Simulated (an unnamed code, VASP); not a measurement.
TaV in VASP and in the unnamed code

The input POSCAR:

```
TaV
1.0
    1.6067000000     -2.3077750000      0.0000000000
    1.6067000000      2.3077750000      0.0000000000
    0.0000000000      0.0000000000      4.3413610000
Ta V
1 1
Direct
    0.0000000000      0.0000000000      0.0000000000
    0.5000000000      0.5000000000      0.5000000000
```

File INCAR.step1:

```
SYSTEM = TaV
PREC = Accurate
ENCUT = 520
ISMEAR = 0
SIGMA = 0.1
LREAL = .FALSE.
LASPH = .TRUE.
NELM = 100
NBANDS = 19
GGA = PE
ALGO = Normal
EDIFF = 1E-4
LWAVE = .TRUE.
LCHARG = .FALSE.
```

Contents of INCAR.step2:

```
SYSTEM = TaV
PREC = Accurate
ENCUT = 520
EDIFF = 1E-6
ISMEAR = 0
SIGMA = 0.1
LREAL = .FALSE.
LASPH = .TRUE.
NELM = 100
ALGO = Normal
ISIF = 2
LWAVE = .FALSE.
LCHARG = .TRUE.
METAGGA = R2SCAN
LMIXTAU = .TRUE.
LELF = .TRUE.
LVHAR = .TRUE.
NBANDS = 19
ISTART = 1
```

KPOINTS

```
regular mesh
0
G
  16 16 10
  0 0 0
```

Input for the unnamed code:

```yaml
crystal:
  lattice:
    - [1.6067, -2.307775, 0.0]
    - [1.6067, 2.307775, 0.0]
    - [0.0, 0.0, 4.341361]
  atoms:
    - { symbol: Ta, position: [0.0, 0.0, 0.0] }
    - { symbol: V, position: [0.5, 0.5, 0.5] }
basis:
  ecutwfc: 500
kpoints:
  mp_grid: { grid: [16, 16, 10] }
hamiltonian:
  xc: r2scan
scf:
  occupations: { method: gaussian, width: 0.1 }
  lower_state_search: "off"
output:
  forces: true
  stress: true
  eigenvalues: true
```

Alike in both runs: task single point; functional r2SCAN; k mesh 16 × 16 × 10; occupations gaussian, width 0.1 eV; no spin polarisation.

```csv
,VASP,unnamed code
version,VASP 6.6.1,unnamed code
potentials or method,"VASP PAW PBE potentials, release 64 (Ta_pv, V_sv)","scalar-relativistic, plane waves, PAW"
plane-wave cutoff (eV),520,500
valence electrons in the cell,24,26
```

|  | VASP | unnamed code | unnamed code less VASP |
| --- | --- | --- | --- |
| gap on the k mesh at the Fermi level (eV) | none | none | - |
| pressure (GPa) | -2.5 | -3.2 | -0.63 |
| traceless stress, the component that is largest in VASP (GPa) | 0.37 | 0.35 | -0.013 |

VASP's potentials were made for PBE, not for r2SCAN. A gap of «none» marks a metal or a gap that the smearing closes. VASP's potentials hold 24 valence electrons a cell and the unnamed code's 26, so a difference there can come from the potentials and not from the codes.

Neither program's run includes spin-orbit coupling.

Time and hardware:

|  | VASP | unnamed code |
| --- | --- | --- |
| wall time | not given | 27 s |
| run on | 1 core | 1 thread |
| processor | Intel Xeon Platinum 8488C (Sapphire Rapids) | Arm Neoverse V2 |
| launch command | `mpirun -np 1 vasp_std > vasp.out` | `dft run input.yaml --threads 1 --pin off --max-ram 2560MiB --backend cpu --events-out ev --progress --plain --runs-dir out` |

Each run was timed once on a shared host, so it is rough. A run may also have computed things that aren't shown. The unnamed code was a development build.
